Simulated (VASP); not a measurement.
Input of a VASP 6.6.1 run:

Contents of INCAR:

```
SYSTEM = Ag
ALGO = Normal
DIPOL = 0.5 0.5 0.500
EDIFF = 1E-6
ENCUT = 400
GGA = PE
GGA_COMPAT = .FALSE.
IDIPOL = 3
ISIF = 2
ISMEAR = 0
LASPH = .TRUE.
LCHARG = .TRUE.
LDIPOL = .TRUE.
LELF = .TRUE.
LREAL = .FALSE.
LVACPOTAV = .TRUE.
LVHAR = .TRUE.
LWAVE = .FALSE.
NBANDS = 36
NELM = 120
NELMDL = -8
PREC = Accurate
SIGMA = 0.1
```

File KPOINTS:

```
k-points
0
G
  12 12 1
  0 0 0
```

File POSCAR:

```
Ag
1.0
    2.9327241206      0.0000000000      0.0000000000
   -1.4663620603      2.5398135908      0.0000000000
    0.0000000000      0.0000000000     24.5782368693
Ag
5
Direct
    0.6666666667      0.3333333333      0.3059259270
    0.3333333333      0.6666666667      0.4035754197
    0.0000000000      0.0000000000      0.4999999999
    0.6666666667      0.3333333333      0.5964245801
    0.3333333333      0.6666666667      0.6940740732
```

Potentials or basis: VASP PAW PBE potentials, release 64 (Ag).

Launch:

```bash
$ cat potpaw_PBE.64/Ag/POTCAR > POTCAR
$ mpirun -np 1 vasp_std > vasp.out
```

Q: Predict the band gap on the k mesh.

A: Zero (an odd number of electrons rules out a gap without spin polarisation).

The PBE single point behind this (5 atoms in its input) took 1.8 min of wall time on one MPI rank of Intel Xeon 8481C. The host was shared with other jobs.
